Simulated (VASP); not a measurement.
# C (R-3m) in VASP: a series of runs, part 2 of 2

VASP 6.6.1.

## Step 5: Single point, PBE (equal xy, yz and zx shear strains of -2 %)

INCAR reads:

```
SYSTEM = C
  PREC = Accurate
  ENCUT = 520
  EDIFF = 1E-6
  ISMEAR = -1
  SIGMA = 0.08
  LREAL = .FALSE.
  LASPH = .TRUE.
  NELM = 100
  ALGO = Normal
  ISIF = 2
  LWAVE = .FALSE.
  LCHARG = .FALSE.
  GGA = PE
  NBANDS = 11
```

KPOINTS reads:

```
regular mesh
0
G
  20 20 20
  0 0 0
```

POSCAR reads:

```
C
1.0
   -0.0356680000      1.7655660000      1.7655660000
    1.7655660000     -0.0356680000      1.7655660000
    1.7655660000      1.7655660000     -0.0356680000
C
2
Direct
    0.5000000000      0.5000000000      0.5000000000
    0.7500000000      0.7500000000      0.7500000000
```

Potentials or basis: VASP PAW PBE potentials, release 64 (C).

The run is started by

```console
> cat potpaw_PBE.64/C/POTCAR > POTCAR
> mpirun -np 1 vasp_std > vasp.out
```

OUTCAR:

```text
SYSTEM = C
   PREC = Accurate
   ENCUT = 520
   EDIFF = 1E-6
   ISMEAR = -1
   LREAL = .FALSE.
   LASPH = .TRUE.
   NELM = 100
   ISIF = 2
   GGA = PE

 ion  position               nearest neighbor table
   1  0.500  0.500  0.500-   2 1.51   2 1.55   2 1.55   2 1.55
   2  0.750  0.750  0.750-   1 1.51   1 1.55   1 1.55   1 1.55

  LATTYP: Found a trigonal (rhomboedric) cell.
 ALAT       =     2.4971421279
 COS(alpha) =     0.4797000918

  Lattice vectors:

 A1 = (  -0.0356680000,   1.7655660000,   1.7655660000)
 A2 = (   1.7655660000,  -0.0356680000,   1.7655660000)
 A3 = (   1.7655660000,   1.7655660000,  -0.0356680000)

Analysis of symmetry for initial positions (statically):
=====================================================================
 Subroutine PRICEL returns:
 Original cell was already a primitive cell.

 Routine SETGRP: Setting up the symmetry group for a
 trigonal (rhombohedral) supercell.

 Subroutine GETGRP returns: Found 12 space group operations
 (whereof  6 operations were pure point group operations)
 out of a pool of 12 trial point group operations.

The static configuration has the point symmetry C_3v.
 The point group associated with its full space group is D_3d.

Analysis of symmetry for dynamics (positions and initial velocities):
=====================================================================
 Subroutine PRICEL returns:
 Original cell was already a primitive cell.

 Routine SETGRP: Setting up the symmetry group for a
 trigonal (rhombohedral) supercell.

 Subroutine GETGRP returns: Found 12 space group operations
 (whereof  6 operations were pure point group operations)
 out of a pool of 12 trial point group operations.

The dynamic configuration has the point symmetry C_3v.
 The point group associated with its full space group is D_3d.

 Subroutine INISYM returns: Found 12 space group operations
 (whereof  6 operations are pure point group operations),
 and found     1 'primitive' translations

----------------------------------------------------------------------------------------

                                     Primitive cell

  volume of cell :      11.3408

  direct lattice vectors                    reciprocal lattice vectors
    -0.035668000  1.765566000  1.765566000    -0.274754951  0.280420001  0.280420001
     1.765566000 -0.035668000  1.765566000     0.280420001 -0.274754951  0.280420001
     1.765566000  1.765566000 -0.035668000     0.280420001  0.280420001 -0.274754951

  length of vectors
     2.497142128  2.497142128  2.497142128     0.482453145  0.482453145  0.482453145

  position of ions in fractional coordinates (direct lattice)
     0.500000000  0.500000000  0.500000000
     0.750000000  0.750000000  0.750000000

  ion indices of the primitive-cell ions
   primitive index   ion index
                 1           1
                 2           2

----------------------------------------------------------------------------------------

 KPOINTS: regular mesh

Automatic generation of k-mesh.
 Grid dimensions read from file:
 generate k-points for:   20   20   20

 Generating k-lattice:

[... 21 lines left out ...]
  0.150000  0.000000  0.000000      6.000000
  0.200000  0.000000  0.000000      6.000000
  0.250000  0.000000 -0.000000      6.000000
[... 16 lines left out ...]
 -0.400000  0.050000  0.000000     12.000000
 -0.350000  0.050000  0.000000     12.000000
 [... further k-points ...]
   k-points           NKPTS =    781   k-points in BZ     NKDIM =    781   number of bands    NBANDS=     11
   number of dos      NEDOS =    301   number of ions     NIONS =      2
   total plane-waves  NPLWV =   8000
   dimension x,y,z NGX =    20 NGY =   20 NGZ =   20
   dimension x,y,z NGXF=    40 NGYF=   40 NGZF=   40
   ions per type =               2
   NGX,Y,Z   is equivalent  to a cutoff of  13.31, 13.31, 13.31 a.u.
   NGXF,Y,Z  is equivalent  to a cutoff of  26.63, 26.63, 26.63 a.u.
 SYSTEM =  C
   PREC   = accura    normal or accurate (medium, high low for compatibility)
   ISTART =      0    job   : 0-new  1-cont  2-samecut
   ICHARG =      2    charge: 1-file 2-atom 10-const
   ISPIN  =      1    spin polarized calculation?
   LNONCOLLINEAR =      F non collinear calculations
   LSORBIT =      F    spin-orbit coupling
   LASPH  =      T    aspherical Exc in radial PAW
   ENCUT  =  520.0 eV  38.22 Ry    6.18 a.u.   4.64  4.64  4.64*2*pi/ulx,y,z
   NELM   =    100;   NELMIN=  2; NELMDL= -5     # of ELM steps
   EDIFF  = 0.1E-05   stopping-criterion for ELM
   LREAL  =      F    real-space projection
   EDIFFG = 0.1E-04   stopping-criterion for IOM
   NSW    =      0    number of steps for IOM
   IBRION =     -1    ionic relax: 0-MD 1-quasi-New 2-CG
   NFREE  =      0    steps in history (QN), initial steepest desc. (CG)
   ISIF   =      2    stress and relaxation
   ISYM   =      2    0-nonsym 1-usesym 2-fastsym
   POTIM  = 0.5000    time-step for ionic-motion
   TEBEG  =    0.0;   TEEND  =   0.0 temperature during run
   PSTRESS=    0.0 pullay stress
   NELECT =       8.0000    total number of electrons
   NUPDOWN=      -1.0000    fix difference up-down
   EMIN   =  10.00;   EMAX   =-10.00  energy-range for DOS
   EFERMI =   0.00;   METHOD = LEGACY
   ISMEAR =    -1;   SIGMA  =   0.08  broadening in eV -4-tet -1-fermi 0-gaus
   EFERMI_NEDOS =   21; number of points for ismear=-14 and -15
   IALGO  =     38    algorithm
   IMIX   =      4    mixing-type and parameters
     AMIX     =   0.40;   BMIX     =  1.00
     AMIX_MAG =   1.60;   BMIX_MAG =  1.00
  volume/ion in A,a.u.               =       5.67        38.27
  Fermi-wavevector in a.u.,A,eV,Ry     =   1.457325  2.753945 28.896007  2.123797
  Thomas-Fermi vector in A             =   2.574140
   LORBIT       =      0    0 simple, 1 ext, 2 COOP (PROOUT), +10 PAW based schemes
   GGA     = PE    functional components
   LHFCALC =     F    Hartree Fock is set to
   AEXX    =    0.0000 exact exchange contribution
   IVDW    =     0    specifies the selected vdW correction
   LEPSILON=     F    determine dielectric tensor
   LRPA    =     F    only Hartree local field effects (RPA)
 non-spin polarized calculation
  energy-cutoff  :      520.00
  volume of cell :       11.34
 maximum number of plane-waves:       319
   NGX =  9   NGY =  9   NGZ =  9

 number of electron       7.9999999 magnetization

 Free energy of the ion-electron system (eV)
  ---------------------------------------------------
  ext. energy  EPLUGINS =         0.00000000
  ---------------------------------------------------
  free energy    TOTEN  =       -18.16043340 eV

  energy without entropy =      -18.16043340  energy(sigma->0) =      -18.16043340

 E-fermi :  11.2651     XC(G=0): -13.2519

 val. band max:        9.7387529718   @ k =   0.0000   0.0000   0.0000
 cond. band min:      13.8351309823   @ k =   0.3500   0.3500   0.0000
 fundamental gap:      4.0963780105
 Fermi energy:        11.2651308950

 k-point     1 :       0.0000    0.0000    0.0000
  band No.  band energies     occupation
      1     -11.7511      2.00000
      2       9.7125      2.00000
      3       9.7388      2.00000
      4       9.7388      2.00000
      5      15.0196      0.00000
      6      15.0196      0.00000
      7      15.8680      0.00000
      8      23.1668      0.00000
      9      29.0504      0.00000
     10      36.2892      0.00000
     11      36.2892      0.00000
[... 309 lines left out ...]
 k-point    24 :      -0.3500    0.0500    0.0000
  band No.  band energies     occupation
      1      -8.1378      2.00000
      2      -0.6956      2.00000
      3       6.7961      2.00000
      4       7.4440      2.00000
      5      17.9212      0.00000
      6      18.3183      0.00000
      7      19.0643      0.00000
      8      25.1003      0.00000
      9      30.7105      0.00000
     10      32.9288      0.00000
     11      34.0599      0.00000

 [... further k-points ...]

------------------------ aborting loop because EDIFF is reached ----------------------------------------

  FORCE on cell =-STRESS in cart. coord.  units (eV):
  Direction    XX          YY          ZZ          XY          YZ          ZX
  --------------------------------------------------------------------------------------
  -------------------------------------------------------------------------------------
  Total        0.2192421      0.2192421      0.2192421      0.8276151      0.8276151      0.8276151
  in kB       30.9734424     30.9734424     30.9734424    116.9213600    116.9213600    116.9213600
  external PRESSURE =      30.9734424 kB  Pullay stress =       0.0000000 kB

 VOLUME and BASIS-vectors are now :
 -----------------------------------------------------------------------------
  energy-cutoff  :      520.00
  volume of cell :       11.34
      direct lattice vectors                 reciprocal lattice vectors
    -0.035668000  1.765566000  1.765566000    -0.274754951  0.280420001  0.280420001
     1.765566000 -0.035668000  1.765566000     0.280420001 -0.274754951  0.280420001
     1.765566000  1.765566000 -0.035668000     0.280420001  0.280420001 -0.274754951

 POSITION                                       TOTAL-FORCE (eV/Angst)
 -----------------------------------------------------------------------------------
      1.74773      1.74773      1.74773        -0.096757     -0.096757     -0.096757
      2.62160      2.62160      2.62160         0.096757      0.096757      0.096757
 -----------------------------------------------------------------------------------
    total drift:                                0.000000     -0.000000      0.000000

  FREE ENERGIE OF THE ION-ELECTRON SYSTEM (eV)
  ---------------------------------------------------
  free  energy   TOTEN  =       -18.1604333996 eV

  energy  without entropy=      -18.1604333996  energy(sigma->0) =      -18.16043340
```

OSZICAR:

```text
N       E                     dE             d eps       ncg     rms          rms(c)
DAV:   1     0.148813032379E+01    0.14881E+01   -0.47605E+03 18116   0.697E+02
DAV:   2    -0.184208395590E+02   -0.19909E+02   -0.19311E+02 22277   0.129E+02
DAV:   3    -0.188031425568E+02   -0.38230E+00   -0.38135E+00 20149   0.135E+01
DAV:   4    -0.188037515869E+02   -0.60903E-03   -0.60902E-03 18467   0.680E-01
DAV:   5    -0.188037522930E+02   -0.70605E-06   -0.70602E-06 19745   0.217E-02    0.557E+00
DAV:   6    -0.183208784037E+02    0.48287E+00   -0.25319E-01 17668   0.355E+00    0.333E+00
DAV:   7    -0.181585523412E+02    0.16233E+00   -0.31023E-01 18708   0.398E+00    0.762E-01
DAV:   8    -0.181603729676E+02   -0.18206E-02   -0.87886E-03 18018   0.703E-01    0.432E-02
DAV:   9    -0.181604117494E+02   -0.38782E-04   -0.60298E-05 20992   0.631E-02    0.246E-02
DAV:  10    -0.181604332404E+02   -0.21491E-04   -0.15494E-05 18473   0.346E-02    0.509E-03
DAV:  11    -0.181604333996E+02   -0.15918E-06   -0.50254E-07 19645   0.645E-03
   1 F= -.18160433E+02 E0= -.18160433E+02  d E =-.215423E-10
```

It took 60 s on 1 thread of Intel Xeon Platinum 8488C (Sapphire Rapids), shared host; peak memory 0.18 GiB.

Results:

```
Free energy            : -18.1604 eV
Pressure               : 3.1 GPa
Largest force          : 0.168 eV/Å
Band gap on the k mesh : 4.10 eV (least direct gap 5.28 eV)
```

Forces on the atoms (eV/Å):
```
C   -0.097 -0.097 -0.097
C    0.097  0.097  0.097
```

Stress tensor (GPa, compression positive):
```
 3.10 11.69 11.69
11.69  3.10 11.69
11.69 11.69  3.10
```

Caveat: the cell differs from its parent crystal (equal xy, yz and zx shear strains of -2 %); the cell stands under pressure. A k mesh can miss the band edges.

## Step 6: Single point, PBE (equal xy, yz and zx shear strains of +1 %)

INCAR reads:

```
ALGO = Normal
EDIFF = 1E-6
ENCUT = 520
GGA = PE
ISIF = 2
ISMEAR = -1
LASPH = T
LCHARG = T
LELF = T
LREAL = F
LVHAR = T
LWAVE = F
NBANDS = 11
NELM = 80
PREC = Accurate
SIGMA = 0.08
```

KPOINTS reads:

```
k-points
0
Gamma
  20 20 20
```

POSCAR reads:

```
C
1.0
    0.0178340000      1.7923170000      1.7923170000
    1.7923170000      0.0178340000      1.7923170000
    1.7923170000      1.7923170000      0.0178340000
C
2
Direct
    0.5000000000      0.5000000000      0.5000000000
    0.7500000000      0.7500000000      0.7500000000
```

Potentials or basis: VASP PAW PBE potentials, release 64 (C).

The run is started by

```console
> cat potpaw_PBE.64/C/POTCAR > POTCAR
> mpirun -np 1 vasp_std > vasp.out
```

OUTCAR:

```text
EDIFF = 1E-6
   ENCUT = 520
   GGA = PE
   ISIF = 2
   ISMEAR = -1
   LASPH = T
   LREAL = F
   NELM = 80
   PREC = Accurate

 ion  position               nearest neighbor table
   1  0.500  0.500  0.500-   2 1.54   2 1.54   2 1.54   2 1.56
   2  0.750  0.750  0.750-   1 1.54   1 1.54   1 1.54   1 1.56

  LATTYP: Found a trigonal (rhomboedric) cell.
 ALAT       =     2.5347817477
 COS(alpha) =     0.5099250056

  Lattice vectors:
[... 521 lines left out ...]
     11      34.2165      0.00000

 [... further k-points ...]

------------------------ aborting loop because EDIFF is reached ----------------------------------------

  FORCE on cell =-STRESS in cart. coord.  units (eV):
  Direction    XX          YY          ZZ          XY          YZ          ZX
  --------------------------------------------------------------------------------------
  -------------------------------------------------------------------------------------
  Total        0.1836818      0.1836818      0.1836818     -0.3988310     -0.3988310     -0.3988310
  in kB       25.9437523     25.9437523     25.9437523    -56.3320611    -56.3320611    -56.3320611
  external PRESSURE =      25.9437523 kB  Pullay stress =       0.0000000 kB

 VOLUME and BASIS-vectors are now :
 -----------------------------------------------------------------------------
  energy-cutoff  :      520.00
  volume of cell :       11.34
      direct lattice vectors                 reciprocal lattice vectors
     0.017834000  1.792317000  1.792317000    -0.283167124  0.280377300  0.280377300
     1.792317000  0.017834000  1.792317000     0.280377300 -0.283167124  0.280377300
     1.792317000  1.792317000  0.017834000     0.280377300  0.280377300 -0.283167124

 POSITION                                       TOTAL-FORCE (eV/Angst)
 -----------------------------------------------------------------------------------
      1.80123      1.80123      1.80123         0.024406      0.024406      0.024406
      2.70185      2.70185      2.70185        -0.024406     -0.024406     -0.024406
 -----------------------------------------------------------------------------------
    total drift:                                0.000000     -0.000000      0.000000

  FREE ENERGIE OF THE ION-ELECTRON SYSTEM (eV)
  ---------------------------------------------------
  free  energy   TOTEN  =       -18.1792709666 eV

  energy  without entropy=      -18.1792709665  energy(sigma->0) =      -18.17927097
```

OSZICAR:

```text
N       E                     dE             d eps       ncg     rms          rms(c)
DAV:   1     0.101135958444E+01    0.10114E+01   -0.47919E+03 18160   0.699E+02
DAV:   2    -0.184497022719E+02   -0.19461E+02   -0.18825E+02 22355   0.128E+02
DAV:   3    -0.188185135424E+02   -0.36881E+00   -0.36786E+00 20121   0.133E+01
DAV:   4    -0.188191252310E+02   -0.61169E-03   -0.61167E-03 18451   0.667E-01
DAV:   5    -0.188191259317E+02   -0.70067E-06   -0.70065E-06 19787   0.214E-02    0.556E+00
DAV:   6    -0.183389445210E+02    0.48018E+00   -0.25086E-01 17563   0.353E+00    0.332E+00
DAV:   7    -0.181773939242E+02    0.16155E+00   -0.30742E-01 18655   0.395E+00    0.759E-01
DAV:   8    -0.181792088770E+02   -0.18150E-02   -0.86517E-03 17998   0.696E-01    0.435E-02
DAV:   9    -0.181792497370E+02   -0.40860E-04   -0.61519E-05 20954   0.633E-02    0.246E-02
DAV:  10    -0.181792708974E+02   -0.21160E-04   -0.15568E-05 18497   0.347E-02    0.538E-03
DAV:  11    -0.181792709666E+02   -0.69203E-07   -0.32118E-07 17148   0.519E-03
   1 F= -.18179271E+02 E0= -.18179271E+02  d E =-.936250E-10
```

stdout:

```text
POSCAR found type information on POSCAR C
 POSCAR found :  1 types and       2 ions
 scaLAPACK will be used
 LDA part: xc-table for (Slater+PW92), standard interpolation
 POSCAR, INCAR and KPOINTS ok, starting setup
 FFT: planning ... GRIDC
 FFT: planning ... GRID_SOFT
 FFT: planning ... GRID
 WAVECAR not read
 entering main loop
```

It took 60 s on 1 thread of Intel Xeon Platinum 8488C (Sapphire Rapids), shared host; peak memory 0.18 GiB.

Results:

* Free energy: -18.1793 eV
* Pressure: 2.6 GPa
* Largest force: 0.042 eV/Å
* Band gap on the k mesh: 4.12 eV (least direct gap 5.27 eV)

Forces on the atoms (eV/Å):
```
C    0.024  0.024  0.024
C   -0.024 -0.024 -0.024
```

Stress tensor (GPa, compression positive):
```
 2.59 -5.63 -5.63
-5.63  2.59 -5.63
-5.63 -5.63  2.59
```

Caveat: the cell differs from its parent crystal (equal xy, yz and zx shear strains of +1 %).

## Step 7: The runs side by side

```csv
cell,gap on the mesh (eV),pressure (GPa),largest force (eV/Å)
"a = 2.485 Å, angles 62.0°, 2 atoms",4.02,3.9,0.30
"a = 2.510 Å, angles 60.7°, 2 atoms",4.12,2.6,0.07
"a = 2.548 Å, angles 58.7°, 2 atoms",4.09,3.1,0.06
"a = 2.497 Å, angles 61.3°, 2 atoms",4.10,3.1,0.17
"a = 2.535 Å, angles 59.3°, 2 atoms",4.12,2.6,0.04
```

Alike in all rows: task single point; level PBE; potentials or basis VASP PAW PBE potentials, release 64 (C); no spin polarisation; k mesh 20 × 20 × 20; cutoff (eV) 520; smearing fermi-dirac 0.08 eV.

Caveats: the cell stands under pressure (at least some runs).

Absolute energies hang on the potentials; compare differences alone.
